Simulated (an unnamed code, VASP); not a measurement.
# BN: VASP beside the unnamed code

```xyz
4
Lattice="2.5040 -0.0376 -0.0376 -1.2845 2.1873 -0.0137 -0.0999 -0.0999 6.6612" Properties=species:S:1:pos:R:3 pbc="T T T"
B    -0.0467    1.4207    1.6436
B     1.1662    0.6291    4.9663
N    -0.0966    1.3707    4.9742
N     1.2162    0.6791    1.6357
```

Change from the starting cell: equal xy, yz and zx shear strains of -3 %.

Alike in both runs: task single point; functional PBEsol; k mesh 11 × 11 × 4; occupations fermi-dirac, width 0.02 eV; no spin polarisation.

|  | VASP | unnamed code |
| --- | --- | --- |
| version | VASP 6.6.1 | unnamed code |
| potentials or method | VASP PAW PBE potentials, release 64 (B, N), cutoff 520 eV | all-electron LAPW, scalar-relativistic |

The unnamed code gave:

```
gap on the k mesh at the Fermi level (eV)                     : 4.13
pressure (GPa)                                                : 0.6
traceless stress, the component that is largest in VASP (GPa) : 11.07
rms of the force components (eV/Å)                            : 0.226
```

Estimate VASP's values.

gap on the k mesh at the Fermi level (eV): 4.12; pressure (GPa): 0.9; traceless stress, the component that is largest in VASP (GPa): 11.12; rms of the force components (eV/Å): 0.228.

VASP's potentials were made for PBE, not for PBEsol. Atom by atom the forces differ by 0.002 eV/Å (rms over components). The unnamed code ran all-electron here, and VASP with PAW potentials.

Cost of the runs:

- unnamed code: 78 s of wall time on 1 thread of an Arm Neoverse V2, started by `dft run input.yaml --threads 1 --pin off --max-ram 6144MiB --backend cpu --events-out ev --progress --plain --runs-dir out`.

Each time is that of a single run on a shared host, so it is rough. A run may also have computed things that aren't shown. The unnamed code was a development build.
